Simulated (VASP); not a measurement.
A run of VASP 6.6.1:

Contents of INCAR:

```
SYSTEM = MoS2
PREC     = Accurate       ! precision mode
ENCUT    = 400            ! plane-wave cutoff, eV
EDIFF    = 1E-6           ! SCF threshold, eV
ISMEAR   = 0              ! smearing method
SIGMA    = 0.04           ! smearing width, eV
LREAL    = .False.        ! projectors in reciprocal space
LASPH    = .True.         ! aspherical terms in the spheres
NELM     = 120            ! most SCF steps
ALGO     = Normal         ! electronic algorithm
ISIF     = 2              ! what is computed and relaxed
LWAVE    = .False.        ! write WAVECAR
LCHARG   = .False.        ! write CHGCAR
LDIPOL   = .True.       
IDIPOL   = 3            
DIPOL    = 0.5 0.5 0.422
GGA      = PS             ! functional
NBANDS   = 20             ! bands
GGA_COMPAT= .False.      
NELMDL   = -8
```

The input KPOINTS:

```
regular mesh
0
Gamma
  12 12 1
  0 0 0
```

Contents of POSCAR:

```
MoS2
1.0
    3.1704088800      0.0000000000      0.0000000000
   -1.5852044400      2.7456546305      0.0000000000
    0.0000000000      0.0000000000     21.7200000000
S Mo
2 1
Direct
    0.6666666667      0.3333333333      0.3510087843
    0.6666666667      0.3333333333      0.4936711332
    0.3333333333      0.6666666667      0.4223102069
```

Potentials or basis: VASP PAW PBE potentials, release 64 (S, Mo_sv).

The run is started by

```sh
$ cat potpaw_PBE.64/S/POTCAR potpaw_PBE.64/Mo_sv/POTCAR > POTCAR
$ mpirun -np 1 vasp_std > vasp.out
```

Hardware: 1 thread of Intel Xeon 8481C, on a shared host.

**Question.** How long does it take, and how much memory?

**Answer.** It took 60 s on 1 thread of Intel Xeon 8481C (shared host), peak memory 0.26 GiB. Counts: scf iterations 24, k points 19.
